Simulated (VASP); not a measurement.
Set up this calculation in VASP 6.6.1, as the native input.

* Task: single point
* Functional: PBE
* Potentials or basis: VASP PAW PBE potentials, release 64 (K_sv, H)
* Cutoff: 500 eV
* k mesh: 8 × 8 × 8
* Occupations: gaussian, width 0.1 eV
* Spin: no spin polarisation
* Dipole correction: no
* Further INCAR settings: ALGO = Normal; EDIFF = 1e-06; NBANDS = 22

The structure of KH3 lies in POSCAR:

```
KH3
1.0
    4.7257756611      0.0000000000      0.0000000000
    0.0000000000      4.7257756611      0.0000000000
    0.0000000000      0.0000000000      4.7257756611
K H
2 6
Direct
    0.0000000000      0.0000000000      0.0000000000
    0.5000000000      0.5000000000      0.5000000000
    0.0000000000      0.5000000000      0.2500000000
    0.0000000000      0.5000000000      0.7500000000
    0.2500000000      0.0000000000      0.5000000000
    0.7500000000      0.0000000000      0.5000000000
    0.5000000000      0.7500000000      0.0000000000
    0.5000000000      0.2500000000      0.0000000000
```

One way to write it, as run:

INCAR

```
PREC = Accurate
ENCUT = 500
EDIFF = 1E-6
ISMEAR = 0
SIGMA = 0.1
LREAL = F
LASPH = T
NELM = 120
ALGO = Normal
ISIF = 2
LWAVE = F
LCHARG = F
GGA = PE
NBANDS = 22
GGA_COMPAT = F
```

KPOINTS

```
regular mesh
0
Gamma
  8 8 8
```

Potentials or basis: VASP PAW PBE potentials, release 64 (K_sv, H).

The run is started by

```console
$ cat potpaw_PBE.64/K_sv/POTCAR potpaw_PBE.64/H/POTCAR > POTCAR
$ mpirun -np 1 vasp_std > vasp.out
```

Results of the run:

```
Pressure               : 0.0 GPa
Band gap on the k mesh : zero (bands 12 and 13 overlap by 1.97 eV)
```

Run time: 71 s on 1 thread of Intel(R) Xeon(R) Processor (Emerald Rapids) (shared host), peak memory 0.23 GiB.
